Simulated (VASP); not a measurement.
# TeRu (P6_3mc) in VASP: further runs

The runs below take TeRu through single point, with PBE+U.

Everything below comes from runs of VASP 6.6.1. Logs are shortened: lines on timing, memory, paths and dates and some standing lists are left out, and cuts for length are marked.

## 1. The cell of the first run

The structure is hexagonal, space group P6_3mc (No. 186). The conventional cell has a = 4.399 Å, b = 4.399 Å, c = 7.205 Å, α = 90.00°, β = 90.00°, γ = 120.00°. Ru (site symmetry 3m) has 4 Te at 2.70 Å within 3.6 Å. Te (site symmetry 3m) has 4 Ru at 2.70 Å within 3.6 Å.

## 2. Single point, PBE+U, collinear spin, ferromagnetic start

File INCAR:

```
  PREC = Accurate
  ENCUT = 500
  EDIFF = 1E-6
  ISMEAR = 0
  SIGMA = 0.05
  LREAL = F
  LASPH = T
  NELM = 200
  ALGO = Normal
  ISIF = 2
  LWAVE = F
  LCHARG = F
  ISPIN = 2
  MAGMOM = 4 4 0 0
  LORBIT = 11
  LMAXMIX = 4
  LDAU = T
  LDAUTYPE = 2
  LDAUL = 2 -1
  LDAUU = 1 0
  LDAUJ = 0 0
  LDAUPRINT = 1
  GGA = PE
  NBANDS = 32
  GGA_COMPAT = F
```

File KPOINTS:

```
Automatic mesh
0
Gamma
  5 5 3
```

File POSCAR:

```
TeRu
1.0
    4.3994693100      0.0000000000      0.0000000000
   -2.1997346500      3.8100521800      0.0000000000
    0.0000000000      0.0000000000      7.2053149600
Ru Te
2 2
Direct
    0.6666666667      0.3333333333      0.0000000000
    0.3333333333      0.6666666667      0.5000000000
    0.6666666667      0.3333333333      0.6252000000
    0.3333333333      0.6666666667      0.1252000000
```

Potentials or basis: VASP PAW PBE potentials, release 64 (Ru_pv, Te).

Run with:

```
$ cat potpaw_PBE.64/Ru_pv/POTCAR potpaw_PBE.64/Te/POTCAR > POTCAR
$ mpirun -np 1 vasp_std > vasp.out
```

OUTCAR:

```text
PREC = Accurate
   ENCUT = 500
   EDIFF = 1E-6
   ISMEAR = 0
   LREAL = F
   LASPH = T
   NELM = 200
   ISIF = 2
   ISPIN = 2
   LORBIT = 11
   GGA = PE

 ion  position               nearest neighbor table
   1  0.667  0.333  0.000-   4 2.70   4 2.70   4 2.70   3 2.70
   2  0.333  0.667  0.500-   3 2.70   3 2.70   3 2.70   4 2.70
   3  0.667  0.333  0.625-   2 2.70   2 2.70   2 2.70   1 2.70
   4  0.333  0.667  0.125-   1 2.70   1 2.70   1 2.70   2 2.70

  LATTYP: Found a hexagonal cell.
 ALAT       =     4.3994693100
 C/A-ratio  =     1.6377691154

  Lattice vectors:

 A1 = (   4.3994693100,   0.0000000000,   0.0000000000)
 A2 = (  -2.1997346500,   3.8100521800,   0.0000000000)
 A3 = (   0.0000000000,   0.0000000000,   7.2053149600)

Analysis of symmetry for initial positions (statically):
=====================================================================
 Subroutine PRICEL returns:
 Original cell was already a primitive cell.

 Routine SETGRP: Setting up the symmetry group for a
 hexagonal supercell.

 Subroutine GETGRP returns: Found 12 space group operations
 (whereof  6 operations were pure point group operations)
 out of a pool of 24 trial point group operations.

The static configuration has the point symmetry C_3v.
 The point group associated with its full space group is C_6v.

Analysis of symmetry for dynamics (positions and initial velocities):
=====================================================================
 Subroutine PRICEL returns:
 Original cell was already a primitive cell.

 Routine SETGRP: Setting up the symmetry group for a
 hexagonal supercell.

 Subroutine GETGRP returns: Found 12 space group operations
 (whereof  6 operations were pure point group operations)
 out of a pool of 24 trial point group operations.

The dynamic configuration has the point symmetry C_3v.
 The point group associated with its full space group is C_6v.

Analysis of structural, dynamic, and magnetic symmetry:
=====================================================================
[... 202 lines left out ...]
  o =  0.6520  v =  0.0000 -0.0000 -1.0000 -0.0000  0.0000  0.0000  0.0000  0.0000  0.0000  0.0000      0.0000  0.0000  0.0000  0.0000  0.0000  0.0000  0.0000  0.0000  0.0000  0.0000
  o =  0.7266  v =  0.0000  0.0000  0.0000  0.0000  0.0000  0.2039 -0.7654  0.0000  0.2908 -0.5366      0.0000  0.0000  0.0000  0.0000  0.0000  0.0000  0.0000  0.0000  0.0000  0.0000
  o =  0.7266  v =  0.0000  0.0000  0.0000  0.0000  0.0000 -0.5366 -0.2908  0.0000 -0.7654 -0.2039      0.0000  0.0000  0.0000  0.0000  0.0000  0.0000  0.0000  0.0000  0.0000  0.0000
  o =  0.7387  v =  0.1971 -0.7777  0.0000  0.2955 -0.5187  0.0000  0.0000  0.0000  0.0000  0.0000      0.0000  0.0000  0.0000  0.0000  0.0000  0.0000  0.0000  0.0000  0.0000  0.0000
  o =  0.7387  v = -0.5187 -0.2955  0.0000 -0.7777 -0.1971  0.0000  0.0000  0.0000  0.0000  0.0000      0.0000  0.0000  0.0000  0.0000  0.0000  0.0000  0.0000  0.0000  0.0000  0.0000

 number of electron      40.0000003 magnetization       1.1194138

 Free energy of the ion-electron system (eV)
  ---------------------------------------------------
  ext. energy  EPLUGINS =         0.00000000
  ---------------------------------------------------
  free energy    TOTEN  =       -20.20112911 eV

  energy without entropy =      -20.19460835  energy(sigma->0) =      -20.19786873

 E-fermi :   5.0672     XC(G=0):  -9.2986

 val. band max:        5.0432700362   @ k =   0.4000  -0.0000   0.3333
 cond. band min:       5.0774363151   @ k =   0.4000   0.2000   0.3333
 fundamental gap:      0.0341662788
 Fermi energy:         5.0671615334

 spin component 1

 k-point     1 :       0.0000    0.0000    0.0000
  band No.  band energies     occupation
      1     -37.0725      1.00000
      2     -37.0672      1.00000
      3     -36.9881      1.00000
      4     -36.9881      1.00000
      5     -36.9873      1.00000
      6     -36.9873      1.00000
[... 339 lines left out ...]
     31      13.7291      0.00000
     32      13.9152      0.00000
 Fermi energy:         5.0671615334

 spin component 2

 k-point     1 :       0.0000    0.0000    0.0000
  band No.  band energies     occupation
      1     -36.6486      1.00000
      2     -36.6486      1.00000
      3     -36.6477      1.00000
      4     -36.6477      1.00000
      5     -36.6137      1.00000
      6     -36.6083      1.00000
[... 339 lines left out ...]
     31      13.8122      0.00000
     32      13.9875      0.00000

------------------------ aborting loop because EDIFF is reached ----------------------------------------

  FORCE on cell =-STRESS in cart. coord.  units (eV):
  Direction    XX          YY          ZZ          XY          YZ          ZX
  --------------------------------------------------------------------------------------
  -------------------------------------------------------------------------------------
  Total       -7.6318022     -7.6318022     -6.7873130     -0.0000000      0.0000000      0.0000000
  in kB     -101.2403186   -101.2403183    -90.0376755     -0.0000001      0.0000000      0.0000000
  external PRESSURE =     -97.5061041 kB  Pullay stress =       0.0000000 kB

 VOLUME and BASIS-vectors are now :
 -----------------------------------------------------------------------------
  energy-cutoff  :      500.00
  volume of cell :      120.78
      direct lattice vectors                 reciprocal lattice vectors
     4.399469310  0.000000000  0.000000000     0.227300142  0.131231798  0.000000000
    -2.199734650  3.810052180  0.000000000     0.000000000  0.262463597  0.000000000
     0.000000000  0.000000000  7.205314960     0.000000000  0.000000000  0.138786438

 POSITION                                       TOTAL-FORCE (eV/Angst)
 -----------------------------------------------------------------------------------
      2.19973      1.27002      0.00000         0.000000     -0.000000      0.094520
      0.00000      2.54003      3.60266        -0.000000      0.000000      0.094520
      2.19973      1.27002      4.50476        -0.000000      0.000000     -0.094520
      0.00000      2.54003      0.90211         0.000000     -0.000000     -0.094520
 -----------------------------------------------------------------------------------
    total drift:                                0.000000      0.000000      0.001787

  FREE ENERGIE OF THE ION-ELECTRON SYSTEM (eV)
  ---------------------------------------------------
  free  energy   TOTEN  =       -20.2011291081 eV

  energy  without entropy=      -20.1946083458  energy(sigma->0) =      -20.19786873

 total charge

# of ion       s       p       d       tot
------------------------------------------
    1        0.273   6.103   6.122  12.498
    2        0.273   6.103   6.122  12.498
    3        1.348   1.889   0.084   3.321
    4        1.348   1.889   0.084   3.321
--------------------------------------------------
tot          3.242  15.984  12.412  31.638

 magnetization (x)

# of ion       s       p       d       tot
------------------------------------------
    1        0.010   0.007   0.490   0.507
    2        0.010   0.007   0.490   0.507
    3        0.005  -0.024   0.002  -0.017
    4        0.005  -0.024   0.002  -0.017
--------------------------------------------------
tot          0.029  -0.033   0.983   0.979
```

OSZICAR:

```text
N       E                     dE             d eps       ncg     rms          rms(c)
DAV:   1     0.284524131363E+03    0.28452E+03   -0.20670E+04  1480   0.108E+03
DAV:   2    -0.762253471843E+01   -0.29215E+03   -0.27989E+03  1456   0.289E+02
DAV:   3    -0.183575480228E+02   -0.10735E+02   -0.10561E+02  1600   0.520E+01
DAV:   4    -0.185408137069E+02   -0.18327E+00   -0.18320E+00  1536   0.639E+00
DAV:   5    -0.185461195682E+02   -0.53059E-02   -0.53057E-02  1864   0.943E-01    0.158E+01
DAV:   6    -0.195572323823E+02   -0.10111E+01   -0.29825E+00  1368   0.101E+01    0.690E+00
DAV:   7    -0.198920014425E+02   -0.33477E+00   -0.15127E+00  1320   0.864E+00    0.447E+00
DAV:   8    -0.200788229824E+02   -0.18682E+00   -0.21003E-01  1392   0.216E+00    0.214E+00
DAV:   9    -0.201616338221E+02   -0.82811E-01   -0.48841E-02  1432   0.109E+00    0.117E+00
DAV:  10    -0.201955155223E+02   -0.33882E-01   -0.42441E-02  1392   0.858E-01    0.480E-01
DAV:  11    -0.202007405255E+02   -0.52250E-02   -0.14333E-02  1416   0.520E-01    0.196E-01
DAV:  12    -0.202010529515E+02   -0.31243E-03   -0.12258E-03  1456   0.161E-01    0.114E-01
DAV:  13    -0.202011033588E+02   -0.50407E-04   -0.94867E-05  1488   0.508E-02    0.492E-02
DAV:  14    -0.202011238471E+02   -0.20488E-04   -0.46921E-05  1448   0.308E-02    0.190E-02
DAV:  15    -0.202011282107E+02   -0.43637E-05   -0.14945E-05  1432   0.156E-02    0.783E-03
DAV:  16    -0.202011291081E+02   -0.89741E-06   -0.17622E-06  1064   0.618E-03
   1 F= -.20201129E+02 E0= -.20197869E+02  d E =-.652076E-02  mag=     1.1190
```

Run time: 2.4 min. Hardware: 1 thread of Intel Xeon (Emerald Rapids), shared host; peak memory 0.29 GiB.

What came out:

| Quantity | Value |
| --- | --- |
| Free energy | -20.2011 eV |
| Pressure | -9.8 GPa |
| Largest force | 0.095 eV/Å |
| Net moment | 1.12 μB per cell |
| Site moments | Ru +0.51; Te -0.02 μB |
| Valence electrons inside the program's atomic spheres | Ru 12.50; Te 3.32 |

Forces in eV/Å, atoms in the order of the input:
```
Ru   0.000  0.000  0.095
Ru   0.000  0.000  0.095
Te   0.000  0.000 -0.095
Te   0.000  0.000 -0.095
```

Stress tensor (GPa, compression positive):
```
-10.12   0.00   0.00
  0.00 -10.12   0.00
  0.00   0.00  -9.00
```

Levels at points of the mesh, in eV from the Fermi level:
Spin up:
```
           k point  band 19  band 20  band 21  band 22  band 23  band 24
(0.00, 0.00, 0.00)    -1.14     1.34     1.34     2.33     2.37     2.74
```
Spin down:
| k point | band 16 | band 17 | band 18 | band 19 | band 20 | band 21 | band 22 | band 23 |
| --- | --- | --- | --- | --- | --- | --- | --- | --- |
| (0.00, 0.00, 0.00) | -1.25 | -0.88 | -0.88 | -0.40 | 1.60 | 1.60 | 2.46 | 2.81 |

Eigenvalues of the final occupation matrices:
```csv
site,spin,trace,eigenvalues
site 1 d,1,3.33,0.60 0.60 0.65 0.74 0.74
site 1 d,2,2.84,0.40 0.49 0.49 0.73 0.73
site 2 d,1,3.33,0.60 0.60 0.65 0.74 0.74
site 2 d,2,2.84,0.40 0.49 0.49 0.73 0.73
```

Caveat: the cell stands under tension; spin-orbit coupling is left out, which moves the levels of the heavy elements; the U is typed as a test and isn't derived for this compound.

## 3. Single point, PBE+U, collinear spin, ferromagnetic start

File INCAR:

```
SYSTEM = TeRu
  PREC = Accurate
  ENCUT = 500
  EDIFF = 1E-6
  ISMEAR = 0
  SIGMA = 0.05
  LREAL = .FALSE.
  LASPH = .TRUE.
  NELM = 200
  ALGO = Normal
  ISIF = 2
  LWAVE = .FALSE.
  LCHARG = .TRUE.
  ISPIN = 2
  MAGMOM = 0.56 0.56 -0.02 -0.02
  LORBIT = 11
  LMAXMIX = 4
  LDAU = .TRUE.
  LDAUTYPE = 2
  LDAUL = 2 -1
  LDAUU = 1 0
  LDAUJ = 0 0
  LDAUPRINT = 1
  GGA = PE
  LELF = .TRUE.
  LVHAR = .TRUE.
  NBANDS = 32
  GGA_COMPAT = .FALSE.
```

File KPOINTS:

```
regular mesh
0
G
  5 5 3
  0 0 0
```

POSCAR is that of step 2.

Potentials or basis: VASP PAW PBE potentials, release 64 (Ru_pv, Te).

Run with:

```
$ cat potpaw_PBE.64/Ru_pv/POTCAR potpaw_PBE.64/Te/POTCAR > POTCAR
$ mpirun -np 1 vasp_std > vasp.out
```

Wall time 2.4 min (1 thread of Intel Xeon (Emerald Rapids), shared host); peak memory 0.28 GiB.

It converged, with:

```yaml
Free_energy: -20.2086 eV
Pressure: -10.2 GPa
Largest_force: 0.027 eV/Å
Net_moment: 0.28 μB per cell
Site_moments: Ru +0.13; Te -0.01 μB
Valence_electrons_inside_the_program's_atomic_spheres: Ru 12.51; Te 3.32
```

Forces on the atoms (eV/Å):
```
Ru   0.000  0.000 -0.027
Ru   0.000  0.000 -0.027
Te   0.000  0.000  0.027
Te   0.000  0.000  0.027
```

Stress tensor (GPa, compression positive):
```
-10.47   0.00   0.00
  0.00 -10.47   0.00
  0.00   0.00  -9.62
```

Levels at points of the mesh, in eV from the Fermi level:
Spin up:
| k point | band 18 | band 19 | band 20 | band 21 | band 22 | band 23 |
| --- | --- | --- | --- | --- | --- | --- |
| (0.00, 0.00, 0.00) | -0.97 | -0.76 | 1.48 | 1.48 | 2.43 | 2.60 |
Spin down:
```tsv
k point	band 15	band 16	band 17	band 18	band 19	band 20	band 21	band 22	band 23	band 24
(0.00, 0.00, 0.00)	-1.25	-1.25	-0.89	-0.89	-0.66	1.56	1.56	2.46	2.66	2.99
```

Eigenvalues of the final occupation matrices:
```csv
site,spin,trace,eigenvalues
site 1 d,1,3.15,0.56 0.57 0.57 0.73 0.73
site 1 d,2,3.03,0.52 0.52 0.53 0.73 0.73
site 2 d,1,3.15,0.56 0.57 0.57 0.73 0.73
site 2 d,2,3.03,0.52 0.52 0.53 0.73 0.73
```

Caveat: the cell stands under tension; a moment this small can come from the mesh or the smearing; spin-orbit coupling is left out, which moves the levels of the heavy elements; the U is typed as a test and isn't derived for this compound. The state reached can hang on the start; a lower one may exist.

## 4. Single point, PBE+U, collinear spin, zero start

File INCAR:

```
SYSTEM = TeRu
ALGO = Normal ; EDIFF = 1E-6
ENCUT = 500 ; GGA = PE
GGA_COMPAT = .False. ; ISIF = 2
ISMEAR = 0 ; ISPIN = 2
LASPH = .True. ; LCHARG = .False.
LDAU = .True. ; LDAUJ = 0 0
LDAUL = 2 -1 ; LDAUPRINT = 1
LDAUTYPE = 2 ; LDAUU = 1 0
LMAXMIX = 4 ; LORBIT = 11
LREAL = .False. ; LWAVE = .False.
MAGMOM = 0 0 0 0 ; NBANDS = 32
NELM = 200 ; PREC = Accurate
SIGMA = 0.05
```

File KPOINTS:

```
k-points
0
Gamma
  5 5 3
  0 0 0
```

POSCAR is that of step 3.

Potentials or basis: VASP PAW PBE potentials, release 64 (Ru_pv, Te).

Run with:

```
$ cat potpaw_PBE.64/Ru_pv/POTCAR potpaw_PBE.64/Te/POTCAR > POTCAR
$ mpirun -np 1 vasp_std > vasp.out
```

OUTCAR:

```text
SYSTEM = TeRu
   EDIFF = 1E-6
   ENCUT = 500
   GGA = PE
   ISIF = 2
   ISMEAR = 0
   ISPIN = 2
   LASPH = .True.
   LORBIT = 11
   LREAL = .False.
   NELM = 200
   PREC = Accurate

 ion  position               nearest neighbor table
   1  0.667  0.333  0.000-   4 2.70   4 2.70   4 2.70   3 2.70
   2  0.333  0.667  0.500-   3 2.70   3 2.70   3 2.70   4 2.70
   3  0.667  0.333  0.625-   2 2.70   2 2.70   2 2.70   1 2.70
   4  0.333  0.667  0.125-   1 2.70   1 2.70   1 2.70   2 2.70

  LATTYP: Found a hexagonal cell.
 ALAT       =     4.3994693100
 C/A-ratio  =     1.6377691154
[... 985 lines left out ...]
      direct lattice vectors                 reciprocal lattice vectors
     4.399469310  0.000000000  0.000000000     0.227300142  0.131231798  0.000000000
    -2.199734650  3.810052180  0.000000000     0.000000000  0.262463597  0.000000000
     0.000000000  0.000000000  7.205314960     0.000000000  0.000000000  0.138786438

 POSITION                                       TOTAL-FORCE (eV/Angst)
 -----------------------------------------------------------------------------------
      2.19973      1.27002      0.00000         0.000000      0.000000     -0.029384
      0.00000      2.54003      3.60266        -0.000000     -0.000000     -0.029384
      2.19973      1.27002      4.50476         0.000000     -0.000000      0.029384
      0.00000      2.54003      0.90211        -0.000000     -0.000000      0.029384
 -----------------------------------------------------------------------------------
    total drift:                                0.000000      0.000000      0.001917

  FREE ENERGIE OF THE ION-ELECTRON SYSTEM (eV)
  ---------------------------------------------------
  free  energy   TOTEN  =       -20.2084205828 eV

  energy  without entropy=      -20.2020238350  energy(sigma->0) =      -20.20522221

 total charge

# of ion       s       p       d       tot
------------------------------------------
    1        0.274   6.100   6.133  12.506
    2        0.274   6.100   6.133  12.506
    3        1.349   1.882   0.085   3.316
    4        1.349   1.882   0.085   3.316
--------------------------------------------------
tot          3.246  15.963  12.436  31.645

 magnetization (x)

# of ion       s       p       d       tot
------------------------------------------
    1       -0.000  -0.000  -0.000  -0.000
    2       -0.000  -0.000  -0.000  -0.000
    3       -0.000   0.000  -0.000   0.000
    4       -0.000   0.000  -0.000   0.000
--------------------------------------------------
tot         -0.000   0.000  -0.000  -0.000
```

Run time: 2 min. Hardware: 1 thread of Intel Xeon (Emerald Rapids), shared host; peak memory 0.28 GiB.

Results:

```yaml
Free_energy: -20.2084 eV
Pressure: -10.2 GPa
Largest_force: 0.029 eV/Å
Band_gap_on_the_k_mesh: zero (filled and empty bands overlap)
Net_moment: 0.00 μB per cell
Valence_electrons_inside_the_program's_atomic_spheres: Ru 12.51; Te 3.32
```

Forces in eV/Å, atoms in the order of the input:
```
Ru   0.000  0.000 -0.029
Ru   0.000  0.000 -0.029
Te   0.000  0.000  0.029
Te   0.000  0.000  0.029
```

Eigenvalues of the final occupation matrices:
```tsv
site	spin	trace	eigenvalues
site 1 d	1	3.09	0.55 0.55 0.55 0.73 0.73
site 1 d	2	3.09	0.55 0.55 0.55 0.73 0.73
site 2 d	1	3.09	0.55 0.55 0.55 0.73 0.73
site 2 d	2	3.09	0.55 0.55 0.55 0.73 0.73
```

Caveat: the cell stands under tension; spin-orbit coupling is left out, which moves the levels of the heavy elements; the U is typed as a test and isn't derived for this compound.

The gap in the log of VASP goes by the Fermi energy; the results here count the filled bands.